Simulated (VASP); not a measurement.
# Mg3Cd2S5 (P1) in VASP: single point with PBE

Aim: the single point of Mg3Cd2S5 with PBE.

Everything below comes from runs of VASP 6.6.1. Logs are shortened: lines on timing, memory, paths and dates and some standing lists are left out, and cuts for length are marked.

## Step 1: The cell of the first run

The typed cell holds 10 atoms: a = 4.105 Å, b = 4.103 Å, c = 14.685 Å, α = 98.06°, β = 98.07°, γ = 89.90°.

## Step 2: Single point, PBE

INCAR reads:

```
  PREC = Accurate
  ENCUT = 520
  EDIFF = 1E-6
  ISMEAR = 0
  SIGMA = 0.1
  LREAL = F
  LASPH = T
  NELM = 100
  ALGO = Normal
  ISIF = 2
  LWAVE = F
  LCHARG = F
  GGA = PE
  NBANDS = 41
```

KPOINTS reads:

```
regular mesh
0
Gamma
  4 4 4
```

POSCAR reads:

```
Mg3Cd2S5
1.0
    0.0034159112     -4.1046051086     -0.0006891032
    4.1031845242     -0.0034959891     -0.0004467879
   -2.0548928608      2.0565634014     14.3939854831
Mg Cd S
3 2 5
Direct
    0.7008537965      0.7019108429      0.4034204820
    0.2987982342      0.2990964774      0.5966057138
    0.4994050356      0.4997599933     -0.0000521643
    0.9020001153      0.8982819005      0.7982399357
    0.0994102927      0.1006036058      0.2016888197
    0.3480161571      0.8467204163      0.6920268681
    0.9518989046      0.4516468950      0.9045387389
    0.5462948519      0.0476486449      0.0954316115
    0.1530234970      0.6539907737      0.3080334134
    0.7502991150      0.2503404503      0.5000665814
```

Potentials or basis: VASP PAW PBE potentials, release 64 (Mg, Cd, S).

On the command line:

```sh
cat potpaw_PBE.64/Mg/POTCAR potpaw_PBE.64/Cd/POTCAR potpaw_PBE.64/S/POTCAR > POTCAR
mpirun -np 1 vasp_std > vasp.out
```

OUTCAR:

```text
PREC = Accurate
   ENCUT = 520
   EDIFF = 1E-6
   ISMEAR = 0
   LREAL = F
   LASPH = T
   NELM = 100
   ISIF = 2
   GGA = PE

 ion  position               nearest neighbor table
   1  0.701  0.702  0.403-   9 2.47   9 2.47  10 2.48  10 2.48
   2  0.299  0.299  0.597-   6 2.47   6 2.47  10 2.48  10 2.48
   3  0.499  0.500  1.000-   7 2.47   8 2.47   8 2.47   7 2.47
   4  0.902  0.898  0.798-   6 2.56   7 2.56   7 2.56   6 2.56
   5  0.099  0.101  0.202-   8 2.56   9 2.56   8 2.56   9 2.56
   6  0.348  0.847  0.692-   2 2.47   2 2.47   4 2.56   4 2.56
   7  0.952  0.452  0.905-   3 2.47   3 2.47   4 2.56   4 2.56
   8  0.546  0.048  0.095-   3 2.47   3 2.47   5 2.56   5 2.56
   9  0.153  0.654  0.308-   1 2.47   1 2.47   5 2.56   5 2.56
  10  0.750  0.250  0.500-   2 2.48   1 2.48   2 2.48   1 2.48

  LATTYP: Found a triclinic cell.
 ALAT       =     4.1031860378
 B/A-ratio  =     1.4132667360
 C/A-ratio  =     3.5782888950
 COS(alpha) =     0.0000168422
 COS(beta)  =     0.1397516515
 COS(gamma) =     0.7063883566

  Lattice vectors:

 A1 = (   4.1031845242,  -0.0034959891,  -0.0004467879)
 A2 = (   4.0997686130,   4.1011091195,   0.0002423153)
 A3 = (   2.0517075746,  -2.0515376963,  14.3928495920)

Analysis of symmetry for initial positions (statically):
=====================================================================
 Subroutine PRICEL returns:
 Original cell was already a primitive cell.

 Routine SETGRP: Setting up the symmetry group for a
 triclinic supercell.

 Subroutine GETGRP returns: Found  1 space group operations
 (whereof  1 operations were pure point group operations)
 out of a pool of  2 trial point group operations.

The static configuration has the point symmetry C_1 .

Analysis of symmetry for dynamics (positions and initial velocities):
=====================================================================
 Subroutine PRICEL returns:
 Original cell was already a primitive cell.

 Routine SETGRP: Setting up the symmetry group for a
 triclinic supercell.

 Subroutine GETGRP returns: Found  1 space group operations
 (whereof  1 operations were pure point group operations)
 out of a pool of  2 trial point group operations.

The dynamic configuration has the point symmetry C_1 .

 Subroutine INISYM returns: Found  1 space group operations
 (whereof  1 operations are pure point group operations),
 and found     1 'primitive' translations

----------------------------------------------------------------------------------------

                                     Primitive cell

  volume of cell :     242.4131

  direct lattice vectors                    reciprocal lattice vectors
     0.003415911 -4.104605109 -0.000689103    -0.000203794 -0.243634805  0.034780614
     4.103184524 -0.003495989 -0.000446788     0.243717097  0.000196988  0.034765035
    -2.054892861  2.056563401 14.393985483     0.000007555 -0.000011658  0.069476206

  length of vectors
     4.104606588  4.103186038 14.684646941     0.246104959  0.246184219  0.069476207

  position of ions in fractional coordinates (direct lattice)
     0.700853796  0.701910843  0.403420482
     0.298798234  0.299096477  0.596605714
     0.499405036  0.499759993  0.999947836
     0.902000115  0.898281901  0.798239936
     0.099410293  0.100603606  0.201688820
     0.348016157  0.846720416  0.692026868
     0.951898905  0.451646895  0.904538739
     0.546294852  0.047648645  0.095431611
     0.153023497  0.653990774  0.308033413
     0.750299115  0.250340450  0.500066581

  ion indices of the primitive-cell ions
   primitive index   ion index
                 1           1
                 2           2
                 3           3
                 4           4
                 5           5
                 6           6
                 7           7
                 8           8
                 9           9
                10          10

----------------------------------------------------------------------------------------

 KPOINTS: regular mesh

Automatic generation of k-mesh.
 Grid dimensions read from file:
 generate k-points for:    4    4    4

 Generating k-lattice:

  Cartesian coordinates                     Fractional coordinates (reciprocal lattice)
    -0.000050949 -0.060908701  0.008695153     0.250000000  0.000000000  0.000000000
     0.060929274  0.000049247  0.008691259     0.000000000  0.250000000  0.000000000
     0.000001889 -0.000002914  0.017369051    -0.000000000  0.000000000  0.250000000

  Length of vectors
     0.061526240  0.061546055  0.017369052

  Shift w.r.t. Gamma in fractional coordinates (k-lattice)
     0.000000000  0.000000000  0.000000000

 Subroutine IBZKPT returns following result:
 ===========================================

 Found     36 irreducible k-points:

 Following reciprocal coordinates:
            Coordinates               Weight
  0.000000  0.000000  0.000000      1.000000
  0.250000 -0.000000 -0.000000      2.000000
  0.500000 -0.000000 -0.000000      1.000000
  0.000000  0.250000 -0.000000      2.000000
  0.250000  0.250000  0.000000      2.000000
  0.500000  0.250000  0.000000      2.000000
[... 16 lines left out ...]
 -0.000000 -0.250000  0.250000      2.000000
  0.250000 -0.250000  0.250000      2.000000
 [... further k-points ...]
   k-points           NKPTS =     36   k-points in BZ     NKDIM =     36   number of bands    NBANDS=     41
   number of dos      NEDOS =    301   number of ions     NIONS =     10
   total plane-waves  NPLWV = 114688
   dimension x,y,z NGX =    32 NGY =   32 NGZ =  112
   dimension x,y,z NGXF=    64 NGYF=   64 NGZF=  224
   ions per type =               3   2   5
   NGX,Y,Z   is equivalent  to a cutoff of  12.96, 12.97, 12.68 a.u.
   NGXF,Y,Z  is equivalent  to a cutoff of  25.92, 25.93, 25.36 a.u.
 SYSTEM =  unknown system
   PREC   = accura    normal or accurate (medium, high low for compatibility)
   ISTART =      0    job   : 0-new  1-cont  2-samecut
   ICHARG =      2    charge: 1-file 2-atom 10-const
   ISPIN  =      1    spin polarized calculation?
   LNONCOLLINEAR =      F non collinear calculations
   LSORBIT =      F    spin-orbit coupling
   LASPH  =      T    aspherical Exc in radial PAW
   ENCUT  =  520.0 eV  38.22 Ry    6.18 a.u.   7.63  7.63 27.30*2*pi/ulx,y,z
   NELM   =    100;   NELMIN=  2; NELMDL= -5     # of ELM steps
   EDIFF  = 0.1E-05   stopping-criterion for ELM
   LREAL  =      F    real-space projection
   EDIFFG = 0.1E-04   stopping-criterion for IOM
   NSW    =      0    number of steps for IOM
   IBRION =     -1    ionic relax: 0-MD 1-quasi-New 2-CG
   NFREE  =      0    steps in history (QN), initial steepest desc. (CG)
   ISIF   =      2    stress and relaxation
   ISYM   =      2    0-nonsym 1-usesym 2-fastsym
   POTIM  = 0.5000    time-step for ionic-motion
   TEBEG  =    0.0;   TEEND  =   0.0 temperature during run
   PSTRESS=    0.0 pullay stress
   NELECT =      60.0000    total number of electrons
   NUPDOWN=      -1.0000    fix difference up-down
   EMIN   =  10.00;   EMAX   =-10.00  energy-range for DOS
   EFERMI =   0.00;   METHOD = LEGACY
   ISMEAR =     0;   SIGMA  =   0.10  broadening in eV -4-tet -1-fermi 0-gaus
   EFERMI_NEDOS =   21; number of points for ismear=-14 and -15
   IALGO  =     38    algorithm
   IMIX   =      4    mixing-type and parameters
     AMIX     =   0.40;   BMIX     =  1.00
     AMIX_MAG =   1.60;   BMIX_MAG =  1.00
  volume/ion in A,a.u.               =      24.24       163.59
  Fermi-wavevector in a.u.,A,eV,Ry     =   1.027874  1.942400 14.374896  1.056525
  Thomas-Fermi vector in A             =   2.161841
   LORBIT       =      0    0 simple, 1 ext, 2 COOP (PROOUT), +10 PAW based schemes
   GGA     = PE    functional components
   LHFCALC =     F    Hartree Fock is set to
   AEXX    =    0.0000 exact exchange contribution
   IVDW    =     0    specifies the selected vdW correction
   LEPSILON=     F    determine dielectric tensor
   LRPA    =     F    only Hartree local field effects (RPA)
 non-spin polarized calculation
 Gauss-broadening in eV      SIGMA  =   0.10
  energy-cutoff  :      520.00
  volume of cell :      242.41
 maximum number of plane-waves:      6559
 NGX is ok and might be reduce to    32

 number of electron      59.9999997 magnetization

 Free energy of the ion-electron system (eV)
  ---------------------------------------------------
  ext. energy  EPLUGINS =         0.00000000
  ---------------------------------------------------
  free energy    TOTEN  =       -37.66482173 eV

  energy without entropy =      -37.66482173  energy(sigma->0) =      -37.66482173

 E-fermi :   1.4376     XC(G=0):  -8.5878

 val. band max:        1.0184773398   @ k =   0.0000   0.0000   0.0000
 cond. band min:       3.2374143490   @ k =   0.0000   0.0000   0.0000
 fundamental gap:      2.2189370092
 Fermi energy:         1.4376262744

 k-point     1 :       0.0000    0.0000    0.0000
  band No.  band energies     occupation
      1     -10.6352      2.00000
      2     -10.4200      2.00000
      3     -10.3936      2.00000
      4     -10.0454      2.00000
      5      -9.8679      2.00000
      6      -6.0795      2.00000
[... 33 lines left out ...]
     40       8.2543      0.00000
     41       8.3022      0.00000

 k-point     2 :       0.2500   -0.0000   -0.0000
  band No.  band energies     occupation
      1     -10.4577      2.00000
      2     -10.3231      2.00000
      3     -10.2553      2.00000
      4     -10.0440      2.00000
      5      -9.8529      2.00000
      6      -6.0692      2.00000
[... 33 lines left out ...]
     40       8.1457      0.00000
     41       8.2790      0.00000

 k-point     3 :       0.5000   -0.0000   -0.0000
  band No.  band energies     occupation
      1     -10.1718      2.00000
      2     -10.1681      2.00000
      3     -10.1356      2.00000
      4     -10.1274      2.00000
      5      -9.8834      2.00000
      6      -6.0590      2.00000
[... 33 lines left out ...]
     40       8.0983      0.00000
     41       8.4075      0.00000

 k-point     4 :       0.0000    0.2500   -0.0000
  band No.  band energies     occupation
      1     -10.4575      2.00000
      2     -10.3227      2.00000
      3     -10.2554      2.00000
      4     -10.0439      2.00000
      5      -9.8527      2.00000
      6      -6.0696      2.00000
[... 825 lines left out ...]
     40       7.6041      0.00000
     41       8.8005      0.00000

 k-point    23 :      -0.0000   -0.2500    0.2500
  band No.  band energies     occupation
      1     -10.4575      2.00000
      2     -10.3228      2.00000
      3     -10.2553      2.00000
      4     -10.0439      2.00000
      5      -9.8527      2.00000
      6      -6.0696      2.00000
[... 33 lines left out ...]
     40       8.1490      0.00000
     41       8.2769      0.00000

 k-point    24 :       0.2500   -0.2500    0.2500
  band No.  band energies     occupation
      1     -10.3053      2.00000
      2     -10.2279      2.00000
      3     -10.1444      2.00000
      4     -10.0222      2.00000
      5      -9.8116      2.00000
      6      -6.0379      2.00000
[... 33 lines left out ...]
     40       7.9436      0.00000
     41       8.3036      0.00000

 [... further k-points ...]
[... 5 lines left out ...]
  --------------------------------------------------------------------------------------
  -------------------------------------------------------------------------------------
  Total        0.0972180      0.0768132     -0.0201392      0.0279503     -0.0017782      0.0032245
  in kB        0.6425419      0.5076802     -0.1331057      0.1847315     -0.0117528      0.0213117
  external PRESSURE =       0.3390388 kB  Pullay stress =       0.0000000 kB

 VOLUME and BASIS-vectors are now :
 -----------------------------------------------------------------------------
  energy-cutoff  :      520.00
  volume of cell :      242.41
      direct lattice vectors                 reciprocal lattice vectors
     0.003415911 -4.104605109 -0.000689103    -0.000203794 -0.243634805  0.034780614
     4.103184524 -0.003495989 -0.000446788     0.243717097  0.000196988  0.034765035
    -2.054892861  2.056563401 14.393985483     0.000007555 -0.000011658  0.069476206

 POSITION                                       TOTAL-FORCE (eV/Angst)
 -----------------------------------------------------------------------------------
      2.05348     -2.04952      5.80603         0.000357     -0.002371      0.017710
      0.00231     -0.00054      8.58719        -0.003213     -0.000025     -0.017014
     -0.00247      0.00485     14.39267         0.001287     -0.002582      0.000944
      2.04860     -2.06386     11.48883         0.002233      0.013392     -0.001249
     -0.00131      0.00639      2.90299         0.002480     -0.002079      0.003798
      2.05340     -0.00823      9.96041        -0.002091     -0.000483     -0.050191
     -0.00229     -2.04851     13.01906         0.002558     -0.000364      0.051278
      0.00128     -2.04623      1.37324        -0.002282     -0.003970     -0.050214
      2.05099      0.00310      4.43343        -0.001302     -0.001897      0.047672
      0.00217     -2.05214      7.19732        -0.000027      0.000379     -0.002734
 -----------------------------------------------------------------------------------
    total drift:                                0.000103      0.000034      0.000000

  FREE ENERGIE OF THE ION-ELECTRON SYSTEM (eV)
  ---------------------------------------------------
  free  energy   TOTEN  =       -37.6648217270 eV

  energy  without entropy=      -37.6648217269  energy(sigma->0) =      -37.66482173
```

Run time: 6.3 min. Hardware: 1 thread of Intel Xeon 8481C, shared host; peak memory 0.51 GiB.

What came out:

```yaml
Free_energy: -37.6648 eV
Pressure: 0.0 GPa
Largest_force: 0.051 eV/Å
Band_gap_on_the_k_mesh: 2.22 eV
```

Forces in eV/Å, atoms in the order of the input:
```
Mg   0.000 -0.002  0.018
Mg  -0.003  0.000 -0.017
Mg   0.001 -0.003  0.001
Cd   0.002  0.013 -0.001
Cd   0.002 -0.002  0.004
S   -0.002  0.000 -0.050
S    0.003  0.000  0.051
S   -0.002 -0.004 -0.050
S   -0.001 -0.002  0.048
S    0.000  0.000 -0.003
```
